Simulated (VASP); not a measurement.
Wanted: the native input for a VASP 6.6.1 run.

* Task: single point
* Functional: PBEsol
* Dispersion: D4
* Potentials or basis: VASP PAW PBE potentials, release 64 (Ca_sv, I)
* Cutoff: 500 eV
* k mesh: 10 × 10 × 8
* Occupations: gaussian, width 0.05 eV
* Spin: no spin polarisation
* Dipole correction: no
* Further INCAR settings: ALGO = Normal; EDIFF = 1e-06; NBANDS = 16

The structure of CaI lies in POSCAR:

```
CaI
1.0
    4.1468204600      0.1036705115      0.0000000000
   -1.9836289332      3.5394166142      0.0000000000
    0.0000000000      0.0000000000      4.5762290000
Ca I
1 1
Direct
    0.0000000000      0.0000000000      0.5000000000
    0.6666666667      0.3333333333      0.0000000000
```

The input as run:

INCAR

```
SYSTEM = CaI
  PREC = Accurate
  ENCUT = 500
  EDIFF = 1E-6
  ISMEAR = 0
  SIGMA = 0.05
  LREAL = .False.
  LASPH = .True.
  NELM = 120
  ALGO = Normal
  ISIF = 2
  LWAVE = .False.
  LCHARG = .False.
  GGA = PS
  IVDW = 13
  NBANDS = 16
  GGA_COMPAT = .False.
```

KPOINTS

```
regular mesh
0
Gamma
  10 10 8
  0 0 0
```

Potentials or basis: VASP PAW PBE potentials, release 64 (Ca_sv, I).

Launch:

```bash
$ cat potpaw_PBE.64/Ca_sv/POTCAR potpaw_PBE.64/I/POTCAR > POTCAR
$ mpirun -np 1 vasp_std > vasp.out
```

Results of the run:

```yaml
Pressure: -2.6 GPa
Largest_force: 0.039 eV/Å
Dispersion_energy_per_atom: -0.182 eV
```

Caveat: the PAW data sets were made with another functional, which shifts forces and pressure a little; an odd number of electrons without spin polarisation forces a metal; a magnetic or distorted state may lie lower; pairwise dispersion overbinds metals, which lowers pressure and volume.

Wall time 5 min on 1 thread of Intel Xeon 8259CL, on a shared host, peak memory 0.39 GiB.
